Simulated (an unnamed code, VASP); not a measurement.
## GaAs: VASP beside the unnamed code

The input INCAR:

```
PREC = Accurate
ENCUT = 400
EDIFF = 1E-8
ISMEAR = -1
SIGMA = 0.05
LREAL = F
LASPH = T
NELM = 120
ALGO = Normal
ISIF = 2
LWAVE = F
LCHARG = F
GGA = PE
LEFG = T
NBANDS = 16
GGA_COMPAT = F
```

KPOINTS

```
Automatic mesh
0
Gamma
  10 10 10
```

POSCAR

```
GaAs
1.0
   -1.8807739600      1.8807739600      3.0258508800
    1.8807739600     -1.8807739600      3.0258508800
    1.8807739600      1.8807739600     -3.0258508800
Ga As
1 1
Direct
    0.0000000000      0.0000000000      0.0000000000
    0.5000000000      0.5000000000      0.0000000000
```

The input input.yaml:

```yaml
crystal:
  lattice:
    - [-1.88077396, 1.88077396, 3.02585088]
    - [1.88077396, -1.88077396, 3.02585088]
    - [1.88077396, 1.88077396, -3.02585088]
  atoms:
    - { symbol: Ga, position: [0.0, 0.0, 0.0] }
    - { symbol: As, position: [0.5, 0.5, 0.0] }
kpoints:
  mp_grid: { grid: [10, 10, 10] }
scf:
  occupations: { method: fermi_dirac, width: 0.05 }
hamiltonian:
  xc: pbe
  pseudopotentials: { kind: all_electron, datasets: crystal }
output:
  forces: true
  stress: true
  eigenvalues: true
  efg: {}
```

Alike in both runs: task electric field gradients; functional PBE; k mesh 10 × 10 × 10; occupations fermi-dirac, width 0.05 eV; no spin polarisation.

|  | VASP | unnamed code |
| --- | --- | --- |
| version | VASP 6.6.1 | unnamed code |
| potentials or method | VASP PAW PBE potentials, release 64 (Ga_d, As), cutoff 400 eV | all-electron PAW datasets made for the crystal |

The unnamed code gave:

* gap on the k mesh at the Fermi level (eV): none
* size of Vzz on the site where it differs most (V/Å²): 60.1

Question: What did VASP give for the same quantities?

Answer: gap on the k mesh at the Fermi level (eV): none; size of Vzz on the site where it differs most (V/Å²): 56.6.

A gap of «none» marks a metal or a gap that the smearing closes. The unnamed code ran all-electron here, and VASP with PAW potentials.

Run times:

- unnamed code: 8.8 s of wall time on 1 thread of an Arm Neoverse V2, started by `dft run input.yaml --threads 1 --pin off --max-ram 3072MiB --backend cpu --events-out ev --progress --plain --runs-dir out`.

Each run was timed once on a shared host, so it is rough. A time includes anything else that the run computed. The unnamed code was a development build. These times show the scale of the cost.
